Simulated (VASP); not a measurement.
Wanted: the native input for a VASP 6.6.1 run.

```yaml
Task: single point
Functional: PBEsol
Potentials_or_basis: VASP PAW PBE potentials, release 64 (C)
Cutoff: 600 eV
k_mesh: 10 × 10 × 4
Occupations: gaussian, width 0.01 eV
Spin: no spin polarisation
Dipole_correction: no
Further_INCAR_settings: ALGO = Normal; EDIFF = 1e-06; NBANDS = 16
```

The structure of C lies in POSCAR:

```
C
1.0
    2.4834238180      0.0000000000      0.0000000000
   -1.2417119090      2.1507081147      0.0000000000
    0.0000000000      0.0000000000      7.3268956952
C
4
Direct
    0.0000000000      0.0000000000      0.0025000000
    0.0000000000      0.0000000000      0.5025000000
    0.3333333333      0.6666666667      0.0025000000
    0.6666666667      0.3333333333      0.5025000000
```

This cell differs from its parent crystal: in-plane strain +0.01, then relaxed in part.

One way to write it, as run:

INCAR

```
ALGO = Normal ; EDIFF = 1E-6
ENCUT = 600 ; GGA = PS
GGA_COMPAT = False ; ISIF = 2
ISMEAR = 0 ; LASPH = True
LCHARG = False ; LREAL = False
LWAVE = False ; NBANDS = 16
NELM = 120 ; PREC = Accurate
SIGMA = 0.01
```

KPOINTS

```
k-points
0
Gamma
  10 10 4
```

Potentials or basis: VASP PAW PBE potentials, release 64 (C).

The run is started by

```bash
$ cat potpaw_PBE.64/C/POTCAR > POTCAR
$ mpirun -np 1 vasp_std > vasp.out
```

It gave:

```
Pressure : -7.1 GPa
```

Caveat: the cell differs from its parent crystal (in-plane strain +0.01, then relaxed in part); the stress differs along the axes, from -11 to -0 GPa; this functional lacks dispersion, which binds layers or chains, so the pressure and a relaxed spacing across them are unreliable; the PAW data sets were made with another functional, which shifts forces and pressure a little.

Run time: 15 s on 1 thread of Intel(R) Xeon(R) Platinum 8488C (Sapphire Rapids) (shared host), peak memory 0.16 GiB.
